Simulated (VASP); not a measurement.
# Se (Immm) in VASP: single point with PBE

Aim: the single point of Se with PBE.

Everything below comes from runs of VASP 6.6.1. Logs are shortened: lines on timing, memory, paths and dates and some standing lists are left out, and cuts for length are marked.

**1. The cell of the first run**

Symmetry: Immm, No. 71, orthorhombic system. The conventional cell has a = 3.436 Å, b = 3.665 Å, c = 4.084 Å, α = 90.00°, β = 90.00°, γ = 90.00°. Within 4.3 Å of Se (site symmetry mmm) lie 14 Se at 3.24 to 4.08 Å.

The cell was generated, and may not be a known phase.

**2. Single point, PBE**

INCAR reads:

```
SYSTEM = Se
PREC = Accurate
ENCUT = 500
EDIFF = 1E-6
ISMEAR = 0
SIGMA = 0.1
LREAL = .False.
LASPH = .True.
NELM = 120
ALGO = Normal
ISIF = 2
LWAVE = .False.
LCHARG = .False.
GGA = PE
NBANDS = 9
GGA_COMPAT = .False.
```

KPOINTS reads:

```
regular mesh
0
Gamma
  6 6 6
  0 0 0
```

POSCAR reads:

```
Se
1.0
   -1.7177756500      1.8326744700      2.0421598500
    1.7177756500     -1.8326744700      2.0421598500
    1.7177756500      1.8326744700     -2.0421598500
Se
1
Direct
    0.5000000000      0.0000000000      0.5000000000
```

Potentials or basis: VASP PAW PBE potentials, release 64 (Se).

Run with:

```sh
cat potpaw_PBE.64/Se/POTCAR > POTCAR
mpirun -np 1 vasp_std > vasp.out
```

OUTCAR:

```text
SYSTEM = Se
   PREC = Accurate
   ENCUT = 500
   EDIFF = 1E-6
   ISMEAR = 0
   LREAL = .False.
   LASPH = .True.
   NELM = 120
   ISIF = 2
   GGA = PE

 ion  position               nearest neighbor table
   1  0.500  0.000  0.500-

  LATTYP: Found a body centered orthorhombic cell.
 ALAT       =     3.4355513000
 B/A-ratio  =     1.0668881411
 C/A-ratio  =     1.1888396776

  Lattice vectors:

 A1 = (  -1.7177756500,   1.8326744700,   2.0421598500)
 A2 = (   1.7177756500,  -1.8326744700,   2.0421598500)
 A3 = (   1.7177756500,   1.8326744700,  -2.0421598500)

Analysis of symmetry for initial positions (statically):
=====================================================================
 Subroutine PRICEL returns:
 Original cell was already a primitive cell.

 Routine SETGRP: Setting up the symmetry group for a
 body centered orthorhombic supercell.

 Subroutine GETGRP returns: Found  8 space group operations
 (whereof  8 operations were pure point group operations)
 out of a pool of  8 trial point group operations.

The static configuration has the point symmetry D_2h.

Analysis of symmetry for dynamics (positions and initial velocities):
=====================================================================
 Subroutine PRICEL returns:
 Original cell was already a primitive cell.

 Routine SETGRP: Setting up the symmetry group for a
 body centered orthorhombic supercell.

 Subroutine GETGRP returns: Found  8 space group operations
 (whereof  8 operations were pure point group operations)
 out of a pool of  8 trial point group operations.

The dynamic configuration has the point symmetry D_2h.

 Subroutine INISYM returns: Found  8 space group operations
 (whereof  8 operations are pure point group operations),
 and found     1 'primitive' translations

----------------------------------------------------------------------------------------

                                     Primitive cell

  volume of cell :      25.7159

  direct lattice vectors                    reciprocal lattice vectors
    -1.717775650  1.832674470  2.042159850     0.000000000  0.272825321  0.244838816
     1.717775650 -1.832674470  2.042159850     0.291074099  0.000000000  0.244838816
     1.717775650  1.832674470 -2.042159850     0.291074099  0.272825321  0.000000000

  length of vectors
     3.237262076  3.237262076  3.237262076     0.366578370  0.380355330  0.398945845

  position of ions in fractional coordinates (direct lattice)
     0.500000000  0.000000000  0.500000000

  ion indices of the primitive-cell ions
   primitive index   ion index
                 1           1

----------------------------------------------------------------------------------------

 KPOINTS: regular mesh

Automatic generation of k-mesh.
 Grid dimensions read from file:
 generate k-points for:    6    6    6

 Generating k-lattice:

  Cartesian coordinates                     Fractional coordinates (reciprocal lattice)
     0.000000000  0.045470887  0.040806469     0.166666667 -0.000000000  0.000000000
     0.048512350  0.000000000  0.040806469    -0.000000000  0.166666667  0.000000000
     0.048512350  0.045470887  0.000000000     0.000000000  0.000000000  0.166666667

  Length of vectors
     0.061096395  0.063392555  0.066490974

  Shift w.r.t. Gamma in fractional coordinates (k-lattice)
     0.000000000  0.000000000  0.000000000

 Subroutine IBZKPT returns following result:
 ===========================================

 Found     46 irreducible k-points:

 Following reciprocal coordinates:
            Coordinates               Weight
  0.000000  0.000000  0.000000      1.000000
  0.166667 -0.000000  0.000000      4.000000
  0.333333 -0.000000  0.000000      4.000000
  0.500000  0.000000  0.000000      2.000000
 -0.000000  0.166667  0.000000      4.000000
  0.166667  0.166667  0.000000      8.000000
[... 16 lines left out ...]
 -0.166667  0.166667  0.166667      2.000000
  0.166667  0.333333  0.166667      4.000000
 [... further k-points ...]
   k-points           NKPTS =     46   k-points in BZ     NKDIM =     46   number of bands    NBANDS=      9
   number of dos      NEDOS =    301   number of ions     NIONS =      1
   total plane-waves  NPLWV =  13824
   dimension x,y,z NGX =    24 NGY =   24 NGZ =   24
   dimension x,y,z NGXF=    48 NGYF=   48 NGZF=   48
   ions per type =               1
   NGX,Y,Z   is equivalent  to a cutoff of  12.32, 12.32, 12.32 a.u.
   NGXF,Y,Z  is equivalent  to a cutoff of  24.65, 24.65, 24.65 a.u.
 SYSTEM =  Se
   PREC   = accura    normal or accurate (medium, high low for compatibility)
   ISTART =      0    job   : 0-new  1-cont  2-samecut
   ICHARG =      2    charge: 1-file 2-atom 10-const
   ISPIN  =      1    spin polarized calculation?
   LNONCOLLINEAR =      F non collinear calculations
   LSORBIT =      F    spin-orbit coupling
   LASPH  =      T    aspherical Exc in radial PAW
   ENCUT  =  500.0 eV  36.75 Ry    6.06 a.u.   5.90  5.90  5.90*2*pi/ulx,y,z
   NELM   =    120;   NELMIN=  2; NELMDL= -5     # of ELM steps
   EDIFF  = 0.1E-05   stopping-criterion for ELM
   LREAL  =      F    real-space projection
   EDIFFG = 0.1E-04   stopping-criterion for IOM
   NSW    =      0    number of steps for IOM
   IBRION =     -1    ionic relax: 0-MD 1-quasi-New 2-CG
   NFREE  =      0    steps in history (QN), initial steepest desc. (CG)
   ISIF   =      2    stress and relaxation
   ISYM   =      2    0-nonsym 1-usesym 2-fastsym
   POTIM  = 0.5000    time-step for ionic-motion
   TEBEG  =    0.0;   TEEND  =   0.0 temperature during run
   PSTRESS=    0.0 pullay stress
   NELECT =       6.0000    total number of electrons
   NUPDOWN=      -1.0000    fix difference up-down
   EMIN   =  10.00;   EMAX   =-10.00  energy-range for DOS
   EFERMI =   0.00;   METHOD = LEGACY
   ISMEAR =     0;   SIGMA  =   0.10  broadening in eV -4-tet -1-fermi 0-gaus
   EFERMI_NEDOS =   21; number of points for ismear=-14 and -15
   IALGO  =     38    algorithm
   IMIX   =      4    mixing-type and parameters
     AMIX     =   0.40;   BMIX     =  1.00
     AMIX_MAG =   1.60;   BMIX_MAG =  1.00
  volume/ion in A,a.u.               =      25.72       173.54
  Fermi-wavevector in a.u.,A,eV,Ry     =   1.007840  1.904541 13.819990  1.015741
  Thomas-Fermi vector in A             =   2.140669
   LORBIT       =      0    0 simple, 1 ext, 2 COOP (PROOUT), +10 PAW based schemes
   GGA     = PE    functional components
   LHFCALC =     F    Hartree Fock is set to
   AEXX    =    0.0000 exact exchange contribution
   IVDW    =     0    specifies the selected vdW correction
   LEPSILON=     F    determine dielectric tensor
   LRPA    =     F    only Hartree local field effects (RPA)
 non-spin polarized calculation
 Gauss-broadening in eV      SIGMA  =   0.10
  energy-cutoff  :      500.00
  volume of cell :       25.72
 maximum number of plane-waves:       668
   NGX = 11   NGY = 11   NGZ = 11

 number of electron       6.0000001 magnetization

 Free energy of the ion-electron system (eV)
  ---------------------------------------------------
  ext. energy  EPLUGINS =         0.00000000
  ---------------------------------------------------
  free energy    TOTEN  =        -2.61723899 eV

  energy without entropy =       -2.60678491  energy(sigma->0) =       -2.61201195

 E-fermi :   2.9053     XC(G=0):  -9.5312

 val. band max:        2.8911105057   @ k =   0.3333  -0.1667   0.1667
 cond. band min:       2.9187019441   @ k =  -0.1667   0.5000   0.1667
 fundamental gap:      0.0275914385
 Fermi energy:         2.9053350799

 k-point     1 :       0.0000    0.0000    0.0000
  band No.  band energies     occupation
      1     -11.4292      2.00000
      2       4.7226      0.00000
      3       4.7933      0.00000
      4       5.0130      0.00000
      5      11.3818      0.00000
      6      13.7397      0.00000
      7      14.9383      0.00000
      8      15.9597      0.00000
      9      16.4635      0.00000

 k-point     2 :       0.1667   -0.0000    0.0000
  band No.  band energies     occupation
      1     -11.0541      2.00000
      2       2.5366      2.00000
      3       4.5378      0.00000
      4       4.7652      0.00000
      5      12.1555      0.00000
      6      14.2642      0.00000
      7      14.5555      0.00000
      8      15.6382      0.00000
      9      17.1155      0.00000

 k-point     3 :       0.3333   -0.0000    0.0000
  band No.  band energies     occupation
      1     -10.1141      2.00000
      2      -0.6352      2.00000
      3       3.7666      0.00000
      4       4.7666      0.00000
      5      11.0015      0.00000
      6      13.3209      0.00000
      7      15.4932      0.00000
      8      17.3925      0.00000
      9      18.2078      0.00000

 k-point     4 :       0.5000    0.0000    0.0000
  band No.  band energies     occupation
      1      -9.4729      2.00000
      2      -2.1086      2.00000
      3       3.4403      0.00000
      4       4.7642      0.00000
      5      10.4691      0.00000
      6      12.8426      0.00000
      7      16.3744      0.00000
      8      17.4337      0.00000
      9      19.5163      0.00000
[... 205 lines left out ...]
 k-point    22 :       0.3333    0.1667    0.1667
  band No.  band energies     occupation
      1      -9.0232      2.00000
      2      -0.9074      2.00000
      3       0.5689      2.00000
      4       2.3327      2.00000
      5      13.2932      0.00000
      6      15.1042      0.00000
      7      16.7947      0.00000
      8      18.2082      0.00000
      9      20.5534      0.00000

 k-point    23 :      -0.1667    0.1667    0.1667
  band No.  band energies     occupation
      1     -10.4857      2.00000
      2       1.7466      2.00000
      3       3.2662      0.00000
      4       3.7934      0.00000
      5      13.0805      0.00000
      6      13.7862      0.00000
      7      13.9190      0.00000
      8      14.4294      0.00000
      9      15.0427      0.00000

 k-point    24 :       0.1667    0.3333    0.1667
  band No.  band energies     occupation
      1      -8.9535      2.00000
      2      -1.0140      2.00000
      3       0.8424      2.00000
      4       1.9804      2.00000
      5      13.2884      0.00000
      6      14.0368      0.00000
      7      17.3892      0.00000
      8      18.2015      0.00000
      9      21.1438      0.00000

 [... further k-points ...]

------------------------ aborting loop because EDIFF is reached ----------------------------------------

  FORCE on cell =-STRESS in cart. coord.  units (eV):
  Direction    XX          YY          ZZ          XY          YZ          ZX
  --------------------------------------------------------------------------------------
  -------------------------------------------------------------------------------------
  Total       -1.2356443     -1.1194714     -1.8928926     -0.0000000      0.0000000      0.0000000
  in kB      -76.9843683    -69.7464468   -117.9329241     -0.0000000      0.0000000      0.0000000
  external PRESSURE =     -88.2212464 kB  Pullay stress =       0.0000000 kB

 VOLUME and BASIS-vectors are now :
 -----------------------------------------------------------------------------
  energy-cutoff  :      500.00
  volume of cell :       25.72
      direct lattice vectors                 reciprocal lattice vectors
    -1.717775650  1.832674470  2.042159850     0.000000000  0.272825321  0.244838816
     1.717775650 -1.832674470  2.042159850     0.291074099  0.000000000  0.244838816
     1.717775650  1.832674470 -2.042159850     0.291074099  0.272825321  0.000000000

 POSITION                                       TOTAL-FORCE (eV/Angst)
 -----------------------------------------------------------------------------------
      0.00000      1.83267      0.00000        -0.000000      0.000000     -0.000000
 -----------------------------------------------------------------------------------
    total drift:                               -0.000000     -0.000000      0.000000

  FREE ENERGIE OF THE ION-ELECTRON SYSTEM (eV)
  ---------------------------------------------------
  free  energy   TOTEN  =        -2.6172389937 eV

  energy  without entropy=       -2.6067849149  energy(sigma->0) =       -2.61201195
```

Run time: 2.9 s. Hardware: 1 thread of Intel Xeon 8481C, shared host; peak memory 0.13 GiB.

What came out:

```
Free energy            : -2.6172 eV
Pressure               : -8.8 GPa
Band gap on the k mesh : zero (bands 3 and 4 overlap by 3.47 eV)
```

Levels at points of the mesh, in eV from the Fermi level:
| k point | band 1 | band 2 | band 3 | band 4 | band 5 | band 6 | band 7 | band 8 |
| --- | --- | --- | --- | --- | --- | --- | --- | --- |
| (0.00, 0.00, 0.00) | -14.33 | 1.82 | 1.89 | 2.11 | 8.48 | 10.83 | 12.03 | 13.05 |
| (0.50, 0.00, 0.00) | -12.38 | -5.01 | 0.53 | 1.86 | 7.56 | 9.94 | 13.47 | 14.53 |
| (0.00, 0.50, 0.00) | -12.14 | -4.94 | 0.08 | 1.39 | 6.95 | 8.84 | 13.97 | 14.48 |
| (0.50, 0.50, 0.00) | -11.92 | -4.73 | -0.49 | 0.64 | 6.09 | 7.42 | 16.96 | 17.63 |
| (0.50, 0.50, 0.50) | -10.96 | -3.40 | -2.20 | -1.33 | 4.77 | 5.72 | 19.95 | 20.05 |

Caveat: the k points lie up to 0.40 Å⁻¹ apart, too coarse for converged energies and pressures of a metal.

The gap in the log of VASP goes by the Fermi energy; the results here count the filled bands.